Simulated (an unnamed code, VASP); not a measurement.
# AgI in VASP and in the unnamed code

Contents of INCAR:

```
SYSTEM = AgI
  PREC = Accurate
  ENCUT = 500
  EDIFF = 1E-6
  ISMEAR = -1
  SIGMA = 0.05
  LREAL = .False.
  LASPH = .True.
  NELM = 120
  ALGO = Normal
  ISIF = 2
  LWAVE = .False.
  LCHARG = .False.
  GGA = PE
  NBANDS = 16
  GGA_COMPAT = .False.
```

The input KPOINTS:

```
regular mesh
0
Gamma
  7 7 7
  0 0 0
```

The input POSCAR:

```
AgI
1.0
    0.0000000000      3.1927581514      3.1927581514
    3.1927581514      0.0000000000      3.1927581514
    3.1927581514      3.1927581514      0.0000000000
I Ag
1 1
Direct
    0.7500000000      0.7500000000      0.7500000000
    0.0000000000      0.0000000000      0.0000000000
```

input.yaml

```yaml
crystal:
  lattice:
    - [0.0, 3.1927581514, 3.1927581514]
    - [3.1927581514, 0.0, 3.1927581514]
    - [3.1927581514, 3.1927581514, 0.0]
  atoms:
    - { symbol: I, position: [0.75, 0.75, 0.75] }
    - { symbol: Ag, position: [0.0, 0.0, 0.0] }
kpoints:
  mp_grid: { grid: [7, 7, 7] }
scf:
  occupations: { method: fermi_dirac, width: 0.05 }
hamiltonian:
  xc: pbe
  pseudopotentials: { kind: all_electron, lapw: { basis_error: 0.0005 } }
output:
  forces: true
  stress: true
  eigenvalues: true
```

Change from the starting cell: volume scaled by 0.96.

Alike in both runs: task single point; functional PBE; k mesh 7 × 7 × 7; occupations fermi-dirac, width 0.05 eV; no spin polarisation.

```csv
,VASP,unnamed code
version,VASP 6.6.1,unnamed code
potentials or method,"VASP PAW PBE potentials, release 64 (I, Ag), cutoff 500 eV","all-electron LAPW, scalar-relativistic"
```

```tsv
	VASP	unnamed code	unnamed code less VASP
gap on the k mesh at the Fermi level (eV)	1.34	1.34	-0.003
least direct gap on the mesh (eV)	1.34	1.34	-0.003
pressure (GPa)	3.9	3.9	+0.07
```

The unnamed code ran all-electron here, and VASP with PAW potentials.

Spin-orbit coupling is off throughout.

Cost of the runs:

|  | VASP | unnamed code |
| --- | --- | --- |
| wall time | not given | 9.1 s |
| run on | 1 core | 1 thread |
| processor | Intel Xeon 8259CL | Intel Xeon 6975P-C (Granite Rapids) |
| launch command | `mpirun -np 1 vasp_std > vasp.out` | `dft run input.yaml --threads 1 --pin off --max-ram 3072MiB --backend cpu --events-out ev --progress --plain --runs-dir out` |

Each run was timed once on a host shared with other jobs, which can slow it. A run may also have computed things that aren't shown. The unnamed code was a development build.
